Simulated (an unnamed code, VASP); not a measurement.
Rh: VASP beside the unnamed code

```
Rh
1.0
     0.00000    1.99663    1.90155
     1.99663    0.00000    1.90155
     1.99663    1.99663    0.00000
Rh
1
Cartesian
  0.0000 0.0000 0.0000
```

Change from the starting cell: strain +0.050 along x and y, +0.000 along z, atoms carried along.

Alike in both runs: task single point; functional PBE; k mesh 22 × 22 × 22; occupations gaussian, width 0.15 eV; no spin polarisation.

|  | VASP | unnamed code |
| --- | --- | --- |
| version | VASP 6.6.1 | unnamed code |
| potentials or method | VASP PAW PBE potentials, release 64 (Rh_pv) | scalar-relativistic, plane waves, PAW |
| plane-wave cutoff (eV) | 520 | 420 |
| valence electrons in the cell | 15 | 17 |

|  | VASP | unnamed code | unnamed code less VASP |
| --- | --- | --- | --- |
| gap on the k mesh at the Fermi level (eV) | none | none | - |
| pressure (GPa) | -15.8 | -15.7 | +0.04 |
| traceless stress, the component that is largest in VASP (GPa) | 5.66 | 5.68 | +0.016 |

A gap of «none» marks a metal or a gap that the smearing closes. VASP's potentials hold 15 valence electrons a cell and the unnamed code's 17, so a difference there can come from the potentials and not from the codes.

How long it took:

- unnamed code: 5.6 s of wall time on 1 thread of an Intel Xeon Platinum 8488C (Sapphire Rapids), started by `dft run input.yaml --threads 1 --pin off --max-ram 2560MiB --backend cpu --events-out ev --progress --plain --runs-dir out`.

Each run was timed once on a host shared with other jobs, which can slow it. A time includes anything else that the run computed. The unnamed code was a development build. These times show the scale of the cost.
